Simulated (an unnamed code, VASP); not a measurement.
**Two plane-wave programs on Rb3Al**

```
Rb Al
1.0
     5.13029    0.00000    0.00000
     0.00000    5.13029    0.00000
     0.00000    0.00000    5.13029
Rb Al
3 1
Cartesian
  0.0000 2.5651 2.5651
  2.5651 0.0000 2.5651
  2.5651 2.5651 0.0000
  0.0000 0.0000 0.0000
```

Alike in both runs: task relaxation of cell and atoms; functional PBE; k mesh 4 × 4 × 4; occupations gaussian, width 0.1 eV; no spin polarisation.

```csv
,VASP,unnamed code
version,VASP 6.6.1,unnamed code
potentials or method,"VASP PAW PBE potentials, release 64 (Rb_sv, Al), cutoff 600 eV","scalar-relativistic, plane waves, PAW"
valence electrons in the cell,30,30
```

The unnamed code gave:

* gap on the k mesh at the Fermi level, each at its own relaxed structure (eV): none
* relaxed volume (Å³/atom): 54.72
* relaxed length of the cell vector where the two differ most in proportion (Å): 6.027

Task: Which values does VASP return?

Result: gap on the k mesh at the Fermi level, each at its own relaxed structure (eV): none; relaxed volume (Å³/atom): 56.52; relaxed length of the cell vector where the two differ most in proportion (Å): 6.092.

A gap of «none» marks a metal or a gap that the smearing closes.

Noted on VASP's run: the volume moved by over 15 %.

Cost of the runs:

- unnamed code: 5.9 s of wall time on 1 thread of an Intel Xeon 6975P-C (Granite Rapids), started by `dft run input.yaml --threads 1 --pin off --max-ram 2560MiB --backend cpu --events-out ev --progress --plain --runs-dir out`.

Each time is that of a single run on a shared host, so it is rough. The unnamed code's time covers its whole relaxation, of 6 steps. The unnamed code was a development build. These times show the scale of the cost.
